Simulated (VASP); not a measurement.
Ga2SiS, 4 atoms in the cell. Symmetry: P4/mmm, No. 123, tetragonal system. Conventional cell: a = 4.004 Å, b = 4.004 Å, c = 5.267 Å, α = 90.00°, β = 90.00°, γ = 90.00°. Within 3.2 Å of Ga (site symmetry 4mm) lie 2 Ga at 2.31 to 2.95 Å and 4 S at 3.06 Å and 4 Si at 3.19 Å. Within 3.5 Å of Si (site symmetry 4/mmm) lie 2 S at 2.63 Å and 8 Ga at 3.19 Å. S (site symmetry 4/mmm) has 2 Si at 2.63 Å and 8 Ga at 3.06 Å within 3.5 Å. The cell was generated, and may not be a known phase.

```yaml
Program: VASP 6.6.1
Task: relaxation of cell and atoms
Functional: PBE
Potentials_or_basis: VASP PAW PBE potentials, release 64 (Ga_d, Si, S)
Cutoff: 500 eV
k_mesh: 4 × 4 × 3
Occupations: gaussian, width 0.15 eV
Spin: no spin polarisation
Dipole_correction: no
Further_INCAR_settings: ALGO = Normal; EDIFF = 1e-07; IBRION = 2; EDIFFG = -0.08; NSW = 36; ISIF = 3
```

Potentials or basis: VASP PAW PBE potentials, release 64 (Ga_d, Si, S).

The run is started by

```bash
$ cat potpaw_PBE.64/Ga_d/POTCAR potpaw_PBE.64/Si/POTCAR potpaw_PBE.64/S/POTCAR > POTCAR
$ mpirun -np 1 vasp_std > vasp.out
```

Hardware: 1 thread of Intel Xeon 8481C, on a shared host.

Task: How long does it take, and how much memory?

Result: Wall time 88 s on 1 thread of Intel Xeon 8481C, with other jobs on the host, peak memory 0.2 GiB. Counts: scf iterations 67, k points 12, ion steps 7.
